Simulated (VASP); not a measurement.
Set up this calculation in VASP 6.6.1, as the native input.

```yaml
Task: single point
Functional: PBEsol
Potentials_or_basis: VASP PAW PBE potentials, release 64 (Zr_sv, N)
Cutoff: 520 eV
k_mesh: 12 × 12 × 12
Occupations: gaussian, width 0.1 eV
Spin: no spin polarisation
Dipole_correction: no
Further_INCAR_settings: ALGO = Fast; EDIFF = 1e-06; NBANDS = 57
```

The structure of Zr3N2 lies in POSCAR:

```
Zr3N2
1.0
    2.6874904686      1.5516233455      4.9859239577
   -2.6874904686      1.5516233455      4.9859239577
    0.0000000000     -3.1032466909      4.9859239577
Zr N
6 4
Direct
    0.4213052698      0.0786947302      0.7500000000
    0.0786947302      0.7500000000      0.4213052698
    0.7500000000      0.4213052698      0.0786947302
    0.2500000000      0.5786947302      0.9213052698
    0.9213052698      0.2500000000      0.5786947302
    0.5786947302      0.9213052698      0.2500000000
    0.3379195353      0.3379195353      0.3379195353
    0.1620804647      0.1620804647      0.1620804647
    0.8379195353      0.8379195353      0.8379195353
    0.6620804647      0.6620804647      0.6620804647
```

This cell differs from its parent crystal: equal strain along all axes, cell held: -4.0 %, then relaxed in part.

The input as run:

INCAR

```
SYSTEM = Zr3N2
ALGO = Fast
EDIFF = 1E-6
ENCUT = 520
GGA = PS
ISIF = 2
ISMEAR = 0
LASPH = .True.
LCHARG = .True.
LELF = .True.
LREAL = .False.
LVHAR = .True.
LWAVE = .False.
NBANDS = 57
NELM = 100
PREC = Accurate
SIGMA = 0.1
```

KPOINTS

```
k-points
0
Gamma
  12 12 12
  0 0 0
```

Potentials or basis: VASP PAW PBE potentials, release 64 (Zr_sv, N).

Launch:

```sh
$ cat potpaw_PBE.64/Zr_sv/POTCAR potpaw_PBE.64/N/POTCAR > POTCAR
$ mpirun -np 1 vasp_std > vasp.out
```

Results of the run:

The pressure is 33.6 GPa and the largest force is 0.012 eV/Å. The band gap on the k mesh is zero (bands 46 and 47 overlap by 0.82 eV).

Caveat: the cell differs from its parent crystal (equal strain along all axes, cell held: -4.0 %, then relaxed in part); the cell stands under pressure; the PAW data sets were made with another functional, which shifts forces and pressure a little.

Run time: 2.1 h on 1 thread of Oxide Virtual Turin-like Processor, with other jobs on the host, peak memory 0.97 GiB.
